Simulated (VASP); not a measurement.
Wanted: the native input for a VASP 6.6.1 run.

- Task: single point
- Functional: PBE
- Potentials or basis: VASP PAW PBE potentials, release 64 (Mo_sv, S)
- Cutoff: 400 eV
- k mesh: 1 × 1 × 1
- Occupations: fermi-dirac, width 0.01 eV
- Spin: no spin polarisation
- Dipole correction: no
- Further INCAR settings: LREAL = Auto; ALGO = Normal; EDIFF = 1e-06; NBANDS = 872

The structure of Mo60S119 (a cell with a defect) lies in POSCAR:

```
Mo60S119
1.0
   15.6116446600      0.0000001400      0.0000000000
   -0.0000001500     16.2240970400      0.0000000000
    0.0000000000      0.0000000000     12.0827026900
Mo S
60 119
Direct
    0.0001853603      0.2223576408      0.2482965008
    0.1003577970      0.0557961985      0.2485467402
   -0.0000348784      0.1111837750      0.7494399949
    0.1000158233      0.2778701554      0.7499777265
    0.0003919252      0.5551567077      0.2492989477
    0.1010533717      0.3888626682      0.2488531800
   -0.0000249416      0.4445218305      0.7500575155
    0.0999826015      0.6111253334      0.7501477596
    0.0001308605      0.8886996783      0.2489199023
    0.1004917039      0.7217350732      0.2493503883
   -0.0000518353      0.7777959990      0.7496346666
    0.0999644305      0.9444728655      0.7495302132
    0.2006104615      0.2231817007      0.2488200948
    0.3000925750      0.0560762583      0.2490145898
    0.1999977725      0.1111753968      0.7498329931
    0.3000348979      0.2779167658      0.7502593766
    0.2018087008      0.5544043394      0.2512299805
    0.3031857136      0.3906657071      0.2540097838
    0.2000853290      0.4444995754      0.7503429309
    0.2999908926      0.6110090397      0.7503890011
    0.2003085594      0.8885365755      0.2487362000
    0.3005625382      0.7210912543      0.2491066861
    0.1999574684      0.7777504180      0.7499921670
    0.2999547155      0.9444517828      0.7497666133
    0.3999460788      0.2242885150      0.2510192676
    0.4998013881      0.0560766233      0.2490145470
    0.3999429463      0.1111785036      0.7500011991
    0.4998506769      0.2779168768      0.7502603293
    0.3999427998      0.5517733219      0.2542063478
    0.4967103893      0.3906700517      0.2540116702
    0.3999428348      0.4444700386      0.7501327057
    0.4998954118      0.6110094017      0.7503897632
    0.3999470422      0.8887140480      0.2488008713
    0.4993308736      0.7210902432      0.2491074650
    0.3999430340      0.7777212704      0.7501539234
    0.4999324573      0.9444517640      0.7497670192
    0.5992817680      0.2231833806      0.2488211048
    0.6995358889      0.0557971151      0.2485471197
    0.5998883636      0.1111756308      0.7498338513
    0.6998698849      0.2778709419      0.7499785929
    0.5980847136      0.5544034465      0.2512308816
    0.6988419166      0.3888622685      0.2488531970
    0.5998002528      0.4444999892      0.7503434555
    0.6999038660      0.6111259809      0.7501489765
    0.5995843055      0.8885368333      0.2487370797
    0.6994013172      0.7217359430      0.2493509436
    0.5999297617      0.7777510002      0.7499927260
    0.6999224132      0.9444734328      0.7495303610
    0.7997081806      0.2223576506      0.2482970007
    0.8999469546      0.0555360427      0.2485594277
    0.7999210431      0.1111842274      0.7494402237
    0.8999428215      0.2778621043      0.7496755849
    0.7995004792      0.5551574409      0.2492990748
    0.8999471094      0.3888705470      0.2484618866
    0.7999102325      0.4445219123      0.7500585043
    0.8999431015      0.6111528033      0.7498558211
    0.7997626479      0.8886998969      0.2489199815
    0.8999462783      0.7218902312      0.2493755757
    0.7999384585      0.7777965203      0.7496352800
    0.8999434348      0.9444937317      0.7493426100
    0.0000581430      0.2224543072      0.6194625663
    0.1000944669      0.0556600280      0.6193712752
    0.0000903244      0.1112216578      0.3785397797
    0.1001011309      0.2778346761      0.3785886017
   -0.0001066032      0.2221853844      0.8798182120
    0.0998700258      0.0555820149      0.8797227668
    0.0001527873      0.1110463702      0.1183832884
    0.1006417379      0.2781212631      0.1183543146
    0.0000347584      0.5555821267      0.6197972374
    0.1000749025      0.3890629243      0.6199584825
    0.0002209246      0.4438450279      0.3788941015
    0.1003672880      0.6107026062      0.3797373869
   -0.0001018290      0.5556482968      0.8802086547
    0.1000210479      0.3889429220      0.8803056721
    0.0008300932      0.4444985457      0.1186906877
    0.1015874210      0.6100481286      0.1201879085
    0.0000164512      0.8888732409      0.6192716460
    0.1000602943      0.7221381598      0.6197029681
    0.0001997676      0.7775917584      0.3792451646
    0.1003011591      0.9444883254      0.3787375045
   -0.0001137348      0.8889953559      0.8796494611
    0.0998499586      0.7223432844      0.8801096571
    0.0002402575      0.7771880432      0.1192306352
    0.1002539280      0.9442497407      0.1187236106
    0.2000893467      0.2224026912      0.6198583850
    0.3000071044      0.0556280776      0.6196435934
    0.2000235468      0.1117008719      0.3788692906
    0.2992703100      0.2791914433      0.3813398351
    0.2000101995      0.2222729868      0.8802104247
    0.2999165533      0.0555574928      0.8800280993
    0.2006465572      0.1119603025      0.1186031512
    0.3027106378      0.2822916568      0.1208938935
    0.1999798465      0.5555825026      0.6200482539
    0.2999777333      0.3889779784      0.6200970564
    0.2008020156      0.4430406779      0.3814593870
    0.3015808015      0.6108507581      0.3815604699
    0.1999796652      0.5555665787      0.8805374970
    0.3003079496      0.3890983512      0.8807287082
    0.2052545164      0.4444564335      0.1210044338
    0.3026123571      0.6064503874      0.1211375115
    0.2000404782      0.8887852926      0.6195366633
    0.2999974238      0.7220748761      0.6200220726
    0.2006086629      0.7774319514      0.3790981851
    0.3000534124      0.9445219056      0.3789093095
    0.1998808872      0.8889824918      0.8799064754
    0.2999178757      0.7221813345      0.8803904283
    0.2005308271      0.7767224093      0.1189071761
    0.3001338159      0.9447033738      0.1188072537
    0.3999431843      0.2223069840      0.6199251589
    0.4998794052      0.0556281477      0.6196443655
    0.3999470296      0.1115698911      0.3795024234
    0.5006198665      0.2791930026      0.3813412228
    0.3999422667      0.2222854993      0.8804081534
    0.4999692517      0.0555576867      0.8800282888
    0.3999470252      0.1130541703      0.1198968781
    0.4971800843      0.2822953336      0.1208975329
    0.3999431232      0.5555613842      0.6201685338
    0.4999089366      0.3889781775      0.6200972373
    0.4983104330      0.6108457816      0.3815592252
    0.3999415468      0.5551749103      0.8807945027
    0.4995789291      0.3891002699      0.8807295626
    0.3999451392      0.4442789444      0.3855529717
    0.4972798929      0.6064446228      0.1211404754
    0.3999436090      0.8887528320      0.6196636428
    0.4998899602      0.7220746519      0.6200226289
    0.3999467953      0.7775195095      0.3788873357
    0.4998398123      0.9445225719      0.3789102257
    0.3999432151      0.8889912123      0.8800399116
    0.4999688186      0.7221816366      0.8803901533
    0.3999468732      0.7770927874      0.1187621400
    0.4997601831      0.9447038328      0.1188067806
    0.5997959304      0.2224027936      0.6198590956
    0.6997920640      0.0556606869      0.6193717038
    0.5998691479      0.1117016804      0.3788694106
    0.6997928345      0.2778344540      0.3785884714
    0.5998753655      0.2222728648      0.8802117434
    0.7000167718      0.0555824694      0.8797231309
    0.5992469473      0.1119613488      0.1186038891
    0.6992520632      0.2781212068      0.1183547253
    0.5999068577      0.5555831070      0.6200492023
    0.6998108361      0.3890626851      0.6199587328
    0.5990956267      0.4430397571      0.3814622823
    0.6995254678      0.6107046483      0.3797375664
    0.5999067726      0.5555666954      0.8805389436
    0.6998642937      0.3889429025      0.8803068850
    0.5946439346      0.4444553447      0.1210034290
    0.6983047014      0.6100490918      0.1201883707
    0.5998462767      0.8887856590      0.6195368628
    0.6998259856      0.7221383607      0.6197036544
    0.5992843226      0.7774315584      0.3790982415
    0.6995922719      0.9444888761      0.3787376019
    0.6000059109      0.8889829458      0.8799069483
    0.7000363578      0.7223438693      0.8801106720
    0.5993619009      0.7767221684      0.1189086788
    0.6996389705      0.9442499148      0.1187246104
    0.7998271436      0.2224550151      0.6194630546
    0.8999428922      0.0556862013      0.6191664837
    0.7998036322      0.1112217893      0.3785403374
    0.8999472464      0.2776853978      0.3784523978
    0.7999925028      0.2221859500      0.8798187378
    0.8999431892      0.0555903371      0.8795317181
    0.7997408390      0.1110466499      0.1183833348
    0.8999467609      0.2778853991      0.1181993868
    0.7998511285      0.5555823448      0.6197980583
    0.8999422861      0.3890991374      0.6196998052
    0.7996734374      0.4438447790      0.3788942573
    0.8999463979      0.6106417954      0.3793092276
    0.7999887735      0.5556487861      0.8802093379
    0.8999427567      0.3888851818      0.8800600388
    0.7990641928      0.4444982704      0.1186906168
    0.8999461524      0.6107067324      0.1194178167
    0.7998699810      0.8888728927      0.6192715570
    0.8999431598      0.7221776730      0.6194651458
    0.7996933856      0.7775924726      0.3792456455
    0.8999468945      0.9444221873      0.3788717296
    0.8000003405      0.8889954624      0.8796499097
    0.8999436232      0.7223452187      0.8798821523
    0.7996524218      0.7771882891      0.1192308682
    0.8999468557      0.9441185140      0.1187557901
```

One way to write it, as run:

INCAR

```
ALGO = Normal
EDIFF = 1E-6
ENCUT = 400
GGA = PE
GGA_COMPAT = False
ISIF = 2
ISMEAR = -1
LASPH = True
LCHARG = False
LREAL = Auto
LUSENCCL = False
LWAVE = False
NBANDS = 872
NELM = 120
PREC = Accurate
SIGMA = 0.01
```

KPOINTS

```
k-points
0
Gamma
  1 1 1
```

Potentials or basis: VASP PAW PBE potentials, release 64 (Mo_sv, S).

Run with:

```sh
$ cat potpaw_PBE.64/Mo_sv/POTCAR potpaw_PBE.64/S/POTCAR > POTCAR
$ mpirun -np 1 vasp_gam > vasp.out
```

It gave:

```yaml
Pressure: 5.7 GPa
Largest_force: 0.014 eV/Å
```

Caveat: the k points lie up to 0.52 Å⁻¹ apart.

Wall time 7.6 min on 1 × NVIDIA H100 80GB with 1 thread of AMD EPYC 7R13 Processor (Zen 3), on a shared host, peak memory 2.3 GiB.
